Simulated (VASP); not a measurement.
Wanted: the native input for a VASP 6.6.1 run.

```yaml
Task: single point
Functional: PBEsol
Potentials_or_basis: VASP PAW PBE potentials, release 64 (Ag, Eu, F, Se)
Cutoff: 520 eV
k_mesh: 1 × 1 × 1
Occupations: gaussian, width 0.05 eV
Spin: collinear spin, ferromagnetic start
Starting_moments: "[0.0, 0.0, 0.0, 0.0, 7.29, 7.29, 7.29, 7.29, 0.0, 0.0, 0.0, 0.0, 0.0, 0.0, 0.0, 0.0] μB"
Dipole_correction: no
Further_INCAR_settings: LREAL = Auto; ALGO = Normal; EDIFF = 1e-06; NBANDS = 100
```

The structure of EuAgSeF lies in POSCAR:

```
EuAgSeF
1.0
    7.0727803308      0.0000000000      0.0000000000
    0.0000000000      7.0727803308      0.0000000000
    0.0000000000      0.0000000000      7.0727803308
Ag Eu F Se
4 4 4 4
Direct
    0.1507300139      0.2202428863      0.7977615758
    0.0442156952      0.9150363827      0.6200060263
    0.5063530063      0.2126143812      0.9466119503
    0.3690742431      0.0858689901      0.5100820176
    0.9651959212      0.8335408882      0.0530683684
    0.8593272261      0.3185140520      0.4033338684
    0.3443735638      0.5328262486      0.2961770691
    0.4651790688      0.6876364359      0.7805406676
    1.0207547585      0.6033046952      0.2746102705
    0.5796179430      0.5157046700      0.5195189065
    0.2898603715      0.7487667237      0.0566407560
    0.8165000428      0.0278373428      0.2558489424
    0.6845479904      0.5038607701      1.0585564285
    0.6837694008      0.0237541466      0.6962294261
    0.2185039057      0.1699555511      0.1819455542
    0.1011291538      0.5583919787      0.6755298212
```

One way to write it, as run:

INCAR

```
PREC = Accurate
ENCUT = 520
EDIFF = 1E-6
ISMEAR = 0
SIGMA = 0.05
LREAL = Auto
LASPH = True
NELM = 150
ALGO = Normal
ISIF = 2
LWAVE = False
LCHARG = True
ISPIN = 2
MAGMOM = 0 0 0 0 7.29 7.29 7.29 7.29 0 0 0 0 0 0 0 0
LORBIT = 11
LMAXMIX = 6
GGA = PS
LELF = True
LVHAR = True
NBANDS = 100
```

KPOINTS

```
regular mesh
0
Gamma
  1 1 1
```

Potentials or basis: VASP PAW PBE potentials, release 64 (Ag, Eu, F, Se).

Launch:

```sh
$ cat potpaw_PBE.64/Ag/POTCAR potpaw_PBE.64/Eu/POTCAR potpaw_PBE.64/F/POTCAR potpaw_PBE.64/Se/POTCAR > POTCAR
$ mpirun -np 1 vasp_gam > vasp.out
```

It gave:

```json
{
  "Pressure": "0.2 GPa",
  "Largest force": "0.064 eV/Å",
  "Band gap on the k mesh": "0.05 eV",
  "Net moment": "26.00 μB per cell",
  "Site moments": "Ag -0.01, -0.03; Eu +6.38, +6.40, +6.36, +6.37; F -0.02; Se -0.11, -0.05, -0.07, -0.09 μB",
  "Valence electrons inside the program's atomic spheres": "Ag 9.91, 9.88; Eu 14.61, 14.57, 14.67, 14.65; F 6.10, 6.08; Se 3.91, 3.84, 3.85, 3.88"
}
```

Caveat: the k points lie up to 0.89 Å⁻¹ apart; the PAW data sets were made with another functional, which shifts forces and pressure a little; spin-orbit coupling is left out, which moves the levels of the heavy elements; without U or exact exchange the f levels are misplaced, which can close gaps and shift moments and volumes.

It took 9.7 min on 1 thread of Intel(R) Xeon(R) 6975P-C (Granite Rapids), on a shared host, peak memory 0.58 GiB.
